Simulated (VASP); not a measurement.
A run of VASP 6.6.1:

File INCAR:

```
ALGO = Normal
EDIFF = 1E-6
ENCUT = 600
GGA = PS
GGA_COMPAT = F
ISIF = 2
ISMEAR = 0
LASPH = T
LCHARG = F
LREAL = F
LWAVE = F
NBANDS = 28
NELM = 120
PREC = Accurate
SIGMA = 0.1
```

KPOINTS

```
k-points
0
Gamma
  6 6 6
```

File POSCAR:

```
SrTiO3
1.0
    3.8914158867      0.0000000000      0.0000000000
    0.0000000000      3.8914158867      0.0000000000
    0.0000000000      0.0000000000      3.8914158867
Sr O Ti
1 3 1
Direct
    0.0000000000      0.0000000000      0.0000000000
    0.5000000000      0.5000000000      0.0000000000
    0.0000000000      0.5000000000      0.5000000000
    0.5000000000      0.0000000000      0.5000000000
    0.5000000000      0.5000000000      0.5000000000
```

Potentials or basis: VASP PAW PBE potentials, release 64 (Sr_sv, O, Ti_sv).

Run with:

```bash
$ cat potpaw_PBE.64/Sr_sv/POTCAR potpaw_PBE.64/O/POTCAR potpaw_PBE.64/Ti_sv/POTCAR > POTCAR
$ mpirun -np 1 vasp_std > vasp.out
```

Hardware: 1 thread of Intel Xeon 8481C (shared host).

Question: How long does it take, and how much memory?

Answer: Wall time 41 s on 1 thread of Intel Xeon 8481C (shared host), peak memory 0.2 GiB. Counts: scf iterations 17, k points 20.
